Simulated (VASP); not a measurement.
# CuH2 in VASP: a series of runs

The runs below take CuH2 through single point, relaxation of cell and atoms, with PBE.

Everything below comes from runs of VASP 6.6.1. Logs are shortened: lines on timing, memory, paths and dates and some standing lists are left out, and cuts for length are marked.

**1. The cell of the first run**

The typed cell holds 6 atoms: a = 4.506 Å, b = 4.506 Å, c = 2.825 Å, α = 90.00°, β = 90.00°, γ = 90.00°.

The cell was generated, and may not be a known phase.

**2. Single point, PBE**

File INCAR:

```
SYSTEM = CuH2
  PREC = Accurate
  ENCUT = 520
  EDIFF = 1E-7
  ISMEAR = 0
  SIGMA = 0.1
  LREAL = .FALSE.
  LASPH = .TRUE.
  NELM = 60
  ALGO = Normal
  ISIF = 2
  LWAVE = .FALSE.
  LCHARG = .FALSE.
  GGA = PE
  NBANDS = 22
```

File KPOINTS:

```
regular mesh
0
G
  4 4 6
  0 0 0
```

File POSCAR:

```
CuH2
1.0
    4.5064324226      0.0000000000      0.0000000000
    0.0000000000      4.5064324226      0.0000000000
    0.0000000000      0.0000000000      2.8254941013
Cu H
2 4
Direct
    0.0000000000      0.0000000000      1.0245479656
    0.5000000000      0.5000000000      1.0245479656
    0.2505239954      0.7505239954      0.0241638372
    0.7494760046      0.2494760046      0.0241638372
    0.2494760046      0.2505239954      0.0241638372
    0.7505239954      0.7494760046      0.0241638372
```

Potentials or basis: VASP PAW PBE potentials, release 64 (Cu, H).

Run with:

```console
$ cat potpaw_PBE.64/Cu/POTCAR potpaw_PBE.64/H/POTCAR > POTCAR
$ mpirun -np 1 vasp_std > vasp.out
```

OUTCAR:

```text
SYSTEM = CuH2
   PREC = Accurate
   ENCUT = 520
   EDIFF = 1E-7
   ISMEAR = 0
   LREAL = .FALSE.
   LASPH = .TRUE.
   NELM = 60
   ISIF = 2
   GGA = PE

 ion  position               nearest neighbor table
   1  0.000  0.000  0.025-   3 1.59   4 1.59   5 1.59   6 1.59
   2  0.500  0.500  0.025-   3 1.59   4 1.59   5 1.59   6 1.59
   3  0.251  0.751  0.024-   1 1.59   2 1.59
   4  0.749  0.249  0.024-   1 1.59   2 1.59
   5  0.249  0.251  0.024-   1 1.59   2 1.59
   6  0.751  0.749  0.024-   1 1.59   2 1.59

  LATTYP: Found a simple tetragonal cell.
 ALAT       =     4.5064324226
 C/A-ratio  =     0.6269913396

  Lattice vectors:

 A1 = (   4.5064324226,   0.0000000000,   0.0000000000)
 A2 = (   0.0000000000,   4.5064324226,   0.0000000000)
 A3 = (   0.0000000000,   0.0000000000,   2.8254941013)

Analysis of symmetry for initial positions (statically):
=====================================================================
 Subroutine PRICEL returns:
 Original cell was already a primitive cell.

 Routine SETGRP: Setting up the symmetry group for a
 simple tetragonal supercell.

 Subroutine GETGRP returns: Found  8 space group operations
 (whereof  4 operations were pure point group operations)
 out of a pool of 16 trial point group operations.

The static configuration has the point symmetry     .
 The point group associated with its full space group is C_4v.

Analysis of symmetry for dynamics (positions and initial velocities):
=====================================================================
 Subroutine PRICEL returns:
 Original cell was already a primitive cell.

 Routine SETGRP: Setting up the symmetry group for a
 simple tetragonal supercell.

 Subroutine GETGRP returns: Found  8 space group operations
 (whereof  4 operations were pure point group operations)
 out of a pool of 16 trial point group operations.

The dynamic configuration has the point symmetry C_4v.
 The point group associated with its full space group is C_4v.

 Subroutine INISYM returns: Found  8 space group operations
 (whereof  4 operations are pure point group operations),
 and found     1 'primitive' translations

----------------------------------------------------------------------------------------

                                     Primitive cell

  volume of cell :      57.3799

  direct lattice vectors                    reciprocal lattice vectors
     4.506432423  0.000000000  0.000000000     0.221905025  0.000000000  0.000000000
     0.000000000  4.506432423  0.000000000     0.000000000  0.221905025  0.000000000
     0.000000000  0.000000000  2.825494101     0.000000000  0.000000000  0.353920399

  length of vectors
     4.506432423  4.506432423  2.825494101     0.221905025  0.221905025  0.353920399

  position of ions in fractional coordinates (direct lattice)
     0.000000000  0.000000000  0.024547966
     0.500000000  0.500000000  0.024547966
     0.250523995  0.750523995  0.024163837
     0.749476005  0.249476005  0.024163837
     0.249476005  0.250523995  0.024163837
     0.750523995  0.749476005  0.024163837

  ion indices of the primitive-cell ions
   primitive index   ion index
                 1           1
                 2           2
                 3           3
                 4           4
                 5           5
                 6           6

----------------------------------------------------------------------------------------

 KPOINTS: regular mesh

Automatic generation of k-mesh.
 Grid dimensions read from file:
 generate k-points for:    4    4    6

 Generating k-lattice:

  Cartesian coordinates                     Fractional coordinates (reciprocal lattice)
     0.055476256  0.000000000  0.000000000     0.250000000  0.000000000  0.000000000
     0.000000000  0.055476256  0.000000000     0.000000000  0.250000000  0.000000000
     0.000000000  0.000000000  0.058986733     0.000000000  0.000000000  0.166666667

  Length of vectors
     0.055476256  0.055476256  0.058986733

  Shift w.r.t. Gamma in fractional coordinates (k-lattice)
     0.000000000  0.000000000  0.000000000

 Subroutine IBZKPT returns following result:
 ===========================================

 Found     24 irreducible k-points:

 Following reciprocal coordinates:
            Coordinates               Weight
  0.000000  0.000000  0.000000      1.000000
  0.250000  0.000000  0.000000      4.000000
  0.500000  0.000000  0.000000      2.000000
  0.250000  0.250000  0.000000      4.000000
  0.500000  0.250000  0.000000      4.000000
  0.500000  0.500000  0.000000      1.000000
[... 16 lines left out ...]
  0.500000  0.250000  0.500000      4.000000
  0.500000  0.500000  0.500000      1.000000
   k-points           NKPTS =     24   k-points in BZ     NKDIM =     24   number of bands    NBANDS=     22
   number of dos      NEDOS =    301   number of ions     NIONS =      6
   total plane-waves  NPLWV =  31104
   dimension x,y,z NGX =    36 NGY =   36 NGZ =   24
   dimension x,y,z NGXF=    72 NGYF=   72 NGZF=   48
   ions per type =               2   4
   NGX,Y,Z   is equivalent  to a cutoff of  13.28, 13.28, 14.12 a.u.
   NGXF,Y,Z  is equivalent  to a cutoff of  26.56, 26.56, 28.24 a.u.
 SYSTEM =  CuH2
   PREC   = accura    normal or accurate (medium, high low for compatibility)
   ISTART =      0    job   : 0-new  1-cont  2-samecut
   ICHARG =      2    charge: 1-file 2-atom 10-const
   ISPIN  =      1    spin polarized calculation?
   LNONCOLLINEAR =      F non collinear calculations
   LSORBIT =      F    spin-orbit coupling
   LASPH  =      T    aspherical Exc in radial PAW
   ENCUT  =  520.0 eV  38.22 Ry    6.18 a.u.   8.38  8.38  5.25*2*pi/ulx,y,z
   NELM   =     60;   NELMIN=  2; NELMDL= -5     # of ELM steps
   EDIFF  = 0.1E-06   stopping-criterion for ELM
   LREAL  =      F    real-space projection
   EDIFFG = 0.1E-05   stopping-criterion for IOM
   NSW    =      0    number of steps for IOM
   IBRION =     -1    ionic relax: 0-MD 1-quasi-New 2-CG
   NFREE  =      0    steps in history (QN), initial steepest desc. (CG)
   ISIF   =      2    stress and relaxation
   ISYM   =      2    0-nonsym 1-usesym 2-fastsym
   POTIM  = 0.5000    time-step for ionic-motion
   TEBEG  =    0.0;   TEEND  =   0.0 temperature during run
   PSTRESS=    0.0 pullay stress
   NELECT =      26.0000    total number of electrons
   NUPDOWN=      -1.0000    fix difference up-down
   EMIN   =  10.00;   EMAX   =-10.00  energy-range for DOS
   EFERMI =   0.00;   METHOD = LEGACY
   ISMEAR =     0;   SIGMA  =   0.10  broadening in eV -4-tet -1-fermi 0-gaus
   EFERMI_NEDOS =   21; number of points for ismear=-14 and -15
   IALGO  =     38    algorithm
   IMIX   =      4    mixing-type and parameters
     AMIX     =   0.40;   BMIX     =  1.00
     AMIX_MAG =   1.60;   BMIX_MAG =  1.00
  volume/ion in A,a.u.               =       9.56        64.54
  Fermi-wavevector in a.u.,A,eV,Ry     =   1.257417  2.376173 21.512129  1.581097
  Thomas-Fermi vector in A             =   2.391077
   LORBIT       =      0    0 simple, 1 ext, 2 COOP (PROOUT), +10 PAW based schemes
   GGA     = PE    functional components
   LHFCALC =     F    Hartree Fock is set to
   AEXX    =    0.0000 exact exchange contribution
   IVDW    =     0    specifies the selected vdW correction
   LEPSILON=     F    determine dielectric tensor
   LRPA    =     F    only Hartree local field effects (RPA)
 non-spin polarized calculation
 Gauss-broadening in eV      SIGMA  =   0.10
  energy-cutoff  :      520.00
  volume of cell :       57.38
 maximum number of plane-waves:      1562
 NGX is ok and might be reduce to    36

 number of electron      26.0000019 magnetization

 Free energy of the ion-electron system (eV)
  ---------------------------------------------------
  ext. energy  EPLUGINS =         0.00000000
  ---------------------------------------------------
  free energy    TOTEN  =       -18.55390975 eV

  energy without entropy =      -18.54448878  energy(sigma->0) =      -18.54919927

 E-fermi :   1.1793     XC(G=0):  -9.2309

 val. band max:        0.9375292191   @ k =   0.2500   0.2500   0.5000
 cond. band min:       1.1793388509   @ k =   0.5000   0.2500   0.3333
 fundamental gap:      0.2418096317
 Fermi energy:         1.1793286261

 k-point     1 :       0.0000    0.0000    0.0000
  band No.  band energies     occupation
      1      -7.2494      2.00000
      2      -4.2430      2.00000
      3      -2.2343      2.00000
      4      -2.2343      2.00000
      5      -2.0804      2.00000
      6      -2.0461      2.00000
[... 14 lines left out ...]
     21      14.4495      0.00000
     22      17.3050      0.00000

 k-point     2 :       0.2500    0.0000    0.0000
  band No.  band energies     occupation
      1      -6.8108      2.00000
      2      -4.1237      2.00000
      3      -3.6467      2.00000
      4      -3.0489      2.00000
      5      -2.0128      2.00000
      6      -1.8917      2.00000
[... 14 lines left out ...]
     21      16.3778      0.00000
     22      16.7382      0.00000

 k-point     3 :       0.5000    0.0000    0.0000
  band No.  band energies     occupation
      1      -5.5385      2.00000
      2      -5.5385      2.00000
      3      -3.7427      2.00000
      4      -3.7427      2.00000
      5      -1.9348      2.00000
      6      -1.9348      2.00000
[... 14 lines left out ...]
     21      15.5886      0.00000
     22      15.5886      0.00000
[... 476 lines left out ...]
 k-point    23 :       0.5000    0.2500    0.5000
  band No.  band energies     occupation
      1      -4.3069      2.00000
      2      -4.3069      2.00000
      3      -2.6867      2.00000
      4      -2.6867      2.00000
      5      -1.8301      2.00000
      6      -1.8301      2.00000
[... 14 lines left out ...]
     21      14.9214      0.00000
     22      14.9214      0.00000

 k-point    24 :       0.5000    0.5000    0.5000
  band No.  band energies     occupation
      1      -4.4415      2.00000
      2      -4.4415      2.00000
      3      -1.9032      2.00000
      4      -1.9032      2.00000
      5      -1.6092      2.00000
      6      -1.6092      2.00000
[... 14 lines left out ...]
     21      15.2571      0.00000
     22      15.2571      0.00000

------------------------ aborting loop because EDIFF is reached ----------------------------------------

  FORCE on cell =-STRESS in cart. coord.  units (eV):
  Direction    XX          YY          ZZ          XY          YZ          ZX
  --------------------------------------------------------------------------------------
  -------------------------------------------------------------------------------------
  Total        0.0750938      0.0750938     -0.0207008      0.0000000      0.0000000      0.0000000
  in kB        2.0967886      2.0967886     -0.5780135      0.0000000      0.0000000      0.0000000
  external PRESSURE =       1.2051879 kB  Pullay stress =       0.0000000 kB

 VOLUME and BASIS-vectors are now :
 -----------------------------------------------------------------------------
  energy-cutoff  :      520.00
  volume of cell :       57.38
      direct lattice vectors                 reciprocal lattice vectors
     4.506432423  0.000000000  0.000000000     0.221905025  0.000000000  0.000000000
     0.000000000  4.506432423  0.000000000     0.000000000  0.221905025  0.000000000
     0.000000000  0.000000000  2.825494101     0.000000000  0.000000000  0.353920399

 POSITION                                       TOTAL-FORCE (eV/Angst)
 -----------------------------------------------------------------------------------
      0.00000      0.00000      0.06936        -0.000000     -0.000000     -0.000663
      2.25322      2.25322      0.06936        -0.000000     -0.000000     -0.000663
      1.12897      3.38219      0.06827        -0.000251     -0.000251      0.000332
      3.37746      1.12425      0.06827         0.000251      0.000251      0.000332
      1.12425      1.12897      0.06827         0.000251     -0.000251      0.000332
      3.38219      3.37746      0.06827        -0.000251      0.000251      0.000332
 -----------------------------------------------------------------------------------
    total drift:                                0.000000      0.000000      0.000273

  FREE ENERGIE OF THE ION-ELECTRON SYSTEM (eV)
  ---------------------------------------------------
  free  energy   TOTEN  =       -18.5539097550 eV

  energy  without entropy=      -18.5444887832  energy(sigma->0) =      -18.54919927
```

Run time: 13 s. Hardware: 1 thread of Intel Xeon 6975P-C (Granite Rapids), shared host; peak memory 0.18 GiB.

What came out:

```yaml
Free_energy: -18.5539 eV
Pressure: 0.1 GPa
Band_gap_on_the_k_mesh: zero (bands 13 and 14 overlap by 3.65 eV)
```

Caveat: the k points lie up to 0.37 Å⁻¹ apart, too coarse for converged energies and pressures of a metal.

**3. Single point, PBE**

File INCAR:

```
SYSTEM = CuH2
  PREC = Accurate
  ENCUT = 520
  EDIFF = 1E-6
  ISMEAR = 0
  SIGMA = 0.1
  LREAL = .FALSE.
  LASPH = .TRUE.
  NELM = 60
  ALGO = Normal
  ISIF = 2
  LWAVE = .FALSE.
  LCHARG = .TRUE.
  GGA = PE
  LELF = .TRUE.
  LVHAR = .TRUE.
  NBANDS = 14
```

File KPOINTS:

```
Automatic mesh
0
G
  14 14 16
  0 0 0
```

File POSCAR:

```
CuH2
1.0
    3.1873472415      0.0000000000      0.0000000000
    0.0000000000      3.1873472415      0.0000000000
    0.0000000000      0.0000000000      2.7968092048
Cu H
1 2
Direct
    0.0000000000      0.0000000000      0.5000000000
    0.5000000000      0.0000000000      0.5000000000
    0.0000000000      0.5000000000      0.5000000000
```

Potentials or basis: VASP PAW PBE potentials, release 64 (Cu, H).

Run with:

```console
$ cat potpaw_PBE.64/Cu/POTCAR potpaw_PBE.64/H/POTCAR > POTCAR
$ mpirun -np 1 vasp_std > vasp.out
```

Run time: 27 s. Hardware: 1 thread of Intel Xeon 6975P-C (Granite Rapids), shared host; peak memory 0.24 GiB.

The run converged. Its results:

- Free energy: -9.2747 eV
- Pressure: -0.1 GPa
- Band gap on the k mesh: zero (an odd number of electrons rules out a gap without spin polarisation)

Stress tensor (GPa, compression positive):
```
 0.00  0.00  0.00
 0.00  0.00  0.00
 0.00  0.00 -0.24
```

Levels at points of the mesh, in eV from the Fermi level:
| k point | band 3 | band 4 | band 5 | band 6 | band 7 | band 8 | band 9 | band 10 | band 11 | band 12 |
| --- | --- | --- | --- | --- | --- | --- | --- | --- | --- | --- |
| (0.00, 0.00, 0.00) | -3.33 | -2.62 | -2.26 | -2.26 | 4.81 | 8.28 | 8.28 | 11.59 | 12.58 | 13.23 |
| (0.50, 0.00, 0.00) | -3.22 | -2.84 | -2.42 | -2.25 | -2.09 | 10.04 | 10.28 | 10.80 | 15.05 | 15.29 |
| (0.50, 0.50, 0.00) | -3.34 | -3.12 | -2.81 | -2.40 | -2.40 | 1.05 | 5.97 | 16.23 | 16.23 | 18.77 |
| (0.00, 0.00, 0.50) | -2.67 | -2.67 | -2.57 | -1.02 | 0.23 | 5.63 | 11.45 | 11.45 | 14.68 | 15.74 |
| (0.50, 0.00, 0.50) | -2.82 | -2.76 | -2.64 | -2.37 | 0.21 | 2.74 | 7.08 | 13.88 | 14.07 | 14.54 |
| (0.50, 0.50, 0.50) | -3.06 | -2.78 | -2.10 | -2.00 | -2.00 | 5.38 | 5.92 | 9.37 | 9.57 | 9.57 |

Caveat: an odd number of electrons without spin polarisation forces a metal; a magnetic or distorted state may lie lower.

**4. Relaxation of cell and atoms, PBE**

File INCAR:

```
PREC     = Accurate       # precision mode
ENCUT    = 600            # plane-wave cutoff, eV
EDIFF    = 1E-7           # SCF threshold, eV
ISMEAR   = 0              # smearing method
SIGMA    = 0.1            # smearing width, eV
LREAL    = F              # projectors in reciprocal space
LASPH    = T              # aspherical terms in the spheres
NELM     = 100            # most SCF steps
ALGO     = Normal         # electronic algorithm
ISIF     = 3              # what is computed and relaxed
LWAVE    = F              # write WAVECAR
LCHARG   = F              # write CHGCAR
GGA      = PE             # functional
IBRION   = 2              # ionic algorithm
NSW      = 100            # ionic steps
EDIFFG   = -0.01          # ionic threshold
```

File KPOINTS:

```
Automatic mesh
0
Gamma
  14 14 16
```

File POSCAR:

```
CuH2
1.0
    3.1865289250      0.0000000000      0.0000000000
    0.0000000000      3.1865289250      0.0000000000
    0.0000000000      0.0000000000      2.8254941013
Cu H
1 2
Direct
    0.0000000000      0.0000000000      0.5000000000
    0.5000000000      0.0000000000      0.5000000000
    0.0000000000      0.5000000000      0.5000000000
```

Run with:

```console
$ cat potpaw_PBE.64/Cu/POTCAR potpaw_PBE.64/H/POTCAR > POTCAR
$ mpirun -np 1 vasp_std > vasp.out
```

Wall time 1.9 min (1 thread of Intel Xeon 6975P-C (Granite Rapids), shared host); peak memory 0.26 GiB.

The run converged. Its results:

```yaml
Free_energy: -9.2759 eV
Relaxed_volume: 9.56 Å³/atom
Relaxed_cell: a = 3.192 Å, b = 3.192 Å, c = 2.815 Å, α = 90.00°, β = 90.00°, γ = 90.00°
Space_group_after_relaxing_to_0.1_Å: P4/mmm (No. 123)
Energy_gained_by_relaxing: 0.1 meV/atom
Ionic_steps: 6
Pressure_after_relaxing: -0.1 GPa
Band_gap_on_the_k_mesh: zero (an odd number of electrons rules out a gap without spin polarisation)
```

Stress tensor (GPa, compression positive):
```
-0.05  0.00  0.00
 0.00 -0.05  0.00
 0.00  0.00 -0.12
```

The path:
```csv
step,energy change (eV),largest force (eV/Å),pressure (GPa),volume (Å³)
1,0.0000,0.0000,0.21,28.69
2,-0.0001,0.0000,-0.02,28.74
3,-0.0001,0.0000,-0.19,28.78
4,-0.0001,0.0000,-0.10,28.77
5,-0.0002,0.0000,-0.11,28.74
6,-0.0002,0.0000,-0.07,28.68
```

Final structure:
```
CELL_PARAMETERS angstrom
3.19203 0.00000 0.00000
0.00000 3.19203 0.00000
0.00000 0.00000 2.81469
ATOMIC_POSITIONS crystal
Cu 0.00000 0.00000 0.50000
H 0.50000 0.00000 0.50000
H 0.00000 0.50000 0.50000
```

Levels at points of the mesh, in eV from the Fermi level:
```
           k point  band 4  band 5  band 6  band 7  band 8  band 9  band 10
(0.00, 0.00, 0.00)   -2.59   -2.24   -2.24    4.81    8.30    8.30    11.50
(0.50, 0.00, 0.00)   -2.81   -2.41   -2.23   -2.07   10.01   10.27    10.81
(0.50, 0.50, 0.00)   -3.07   -2.79   -2.38   -2.38    1.08    6.00    16.12
(0.00, 0.00, 0.50)   -2.64   -2.55   -1.03    0.26    5.61   11.39    11.39
(0.50, 0.00, 0.50)   -2.74   -2.60   -2.35    0.18    2.76    7.07    13.84
(0.50, 0.50, 0.50)   -2.76   -2.08   -2.00   -2.00    5.40    5.84     9.34
```

Caveat: an odd number of electrons without spin polarisation forces a metal; a magnetic or distorted state may lie lower.

**5. Overview**

| task | cell | k mesh | cutoff (eV) | gap on the mesh (eV) | pressure (GPa) |
| --- | --- | --- | --- | --- | --- |
| single point | a = 4.506, b = 4.506, c = 2.825 Å, 6 atoms, atomic positions A | 4 × 4 × 6 | 520 | none | 0.1 |
| single point | a = 3.187, b = 3.187, c = 2.797 Å, 3 atoms, atomic positions B | 14 × 14 × 16 | 520 | none | -0.1 |
| relaxation of cell and atoms | relaxed from a = 3.187, b = 3.187, c = 2.825 Å, 3 atoms, atomic positions B | 14 × 14 × 16 | 600 | none | -0.1 |

Alike in all rows: level PBE; potentials or basis VASP PAW PBE potentials, release 64 (Cu, H); no spin polarisation; smearing gaussian 0.1 eV.

Caveats: some runs use coarse meshes; an odd number of electrons without spin polarisation forces a metal (at least some runs); a magnetic or distorted state may lie lower (at least some runs).

Total energies depend on the potentials used, so only differences within one code and one set of settings carry meaning.

The gap in the log of VASP goes by the Fermi energy; the results here count the filled bands.